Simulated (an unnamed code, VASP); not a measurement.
**Two plane-wave programs on Si6N**

```
Si N
1.0
     4.68208    0.00000    0.00000
     0.00000    4.68208    0.00000
     0.00000    0.00000    4.68208
Si N
6 1
Direct
  0.00000 0.00000 0.29300
  0.00000 0.00000 0.70700
  0.29300 0.00000 0.00000
  0.70700 0.00000 0.00000
  0.00000 0.29300 0.00000
  0.00000 0.70700 0.00000
  0.50000 0.50000 0.50000
```

Change from the starting cell: species swapped into the CaB6 type (Pm-3m, No. 221).

Alike in both runs: task relaxation of cell and atoms; functional PBE; k mesh 4 × 4 × 4; occupations gaussian, width 0.1 eV; collinear spin.

|  | VASP | unnamed code |
| --- | --- | --- |
| version | VASP 6.6.1 | unnamed code |
| potentials or method | VASP PAW PBE potentials, release 64 (Si, N), cutoff 600 eV | scalar-relativistic, plane waves, PAW |
| valence electrons in the cell | 29 | 29 |

The unnamed code gave:

| Property | Result |
| --- | --- |
| gap on the k mesh at the Fermi level, each at its own relaxed structure (eV) | none |
| net moment per atom (μB) | 0.41 |
| size of the moment on the site where the two differ most (μB) | 2.74 |
| relaxed volume (Å³/atom) | 28.42 |
| relaxed cell length with the largest relative difference (Å) | 5.838 |

**Question.** Which values does VASP return?

**Answer.** gap on the k mesh at the Fermi level, each at its own relaxed structure (eV): none; net moment per atom (μB): 0.00; size of the moment on the site where the two differ most (μB): 0.00; relaxed volume (Å³/atom): 27.10; relaxed cell length with the largest relative difference (Å): 5.746.

The net moments are unlike, so the other rows may belong to different states. Site moments also hang on the region over which each program counts them. A gap of «none» marks a metal or a gap that the smearing closes.

Noted on VASP's run: the volume moved by over 15 %.

How long it took:

|  | VASP | unnamed code |
| --- | --- | --- |
| wall time | not given | 149 s |
| run on | 1 core | 1 thread |
| processor | Intel Xeon Platinum 8488C (Sapphire Rapids) | Intel Xeon at 2.5 GHz (Skylake/Cascade Lake) |
| launch command | `mpirun -np 1 vasp_std > vasp.out` | `dft run input.yaml --threads 1 --pin off --max-ram 2560MiB --backend cpu --events-out ev --progress --plain --runs-dir out` |

Each time is that of a single run on a host shared with other jobs, which can slow it. The unnamed code's time covers its whole relaxation, of 11 steps. The unnamed code was a development build.
